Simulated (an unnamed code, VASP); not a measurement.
## One calculation of ZnO, two programs

```
Zn O
1.0
     3.24940    0.00000    0.00000
    -1.62470    2.81406    0.00000
     0.00000    0.00000    5.20380
Zn O
2 2
Direct
  0.33333 0.66667 0.00111
  0.66667 0.33333 0.50111
  0.33333 0.66667 0.38189
  0.66667 0.33333 0.88189
```

Alike in both runs: functional LDA; k mesh 9 × 9 × 6; occupations gaussian, width 0.02 eV; no spin polarisation.

The unnamed code relaxed the structure, and its values are those at the end. VASP's run is a single point on that final structure, the one shown.

|  | VASP | unnamed code |
| --- | --- | --- |
| version | VASP 6.6.1 | unnamed code |
| potentials or method | VASP PAW LDA potentials, release 64 (Zn, O_h), cutoff 910 eV | scalar-relativistic, plane waves, PAW |
| valence electrons in the cell | 36 | 36 |

```tsv
	VASP	unnamed code	unnamed code less VASP
gap on the k mesh at the Fermi level (eV)	0.74	0.73	-0.014
least direct gap on the mesh (eV)	0.74	0.73	-0.014
```

LDA's correlation is that of Perdew and Zunger in VASP and of Perdew and Wang (1992) in the unnamed code. The unnamed code's warnings: stress scf threshold loose.

Noted on VASP's run: the cutoff is short for stress, so the pressure is rough.

How long it took:

|  | unnamed code | VASP |
| --- | --- | --- |
| wall time | 4.7 s | not given |
| run on | 4 threads | 1 core |
| processor | Intel Xeon 6975P-C (Granite Rapids) | Intel Xeon 6975P-C (Granite Rapids) |
| launch command | `dft run input.yaml --threads 4 --pin off --max-ram 10240MiB --backend cpu --events-out ev --progress --plain --runs-dir out` | `mpirun -np 1 vasp_std > vasp.out` |

Each time is that of a single run on a host shared with other jobs, which can slow it. The unnamed code's time covers its whole relaxation, of 5 steps. The unnamed code was a development build.
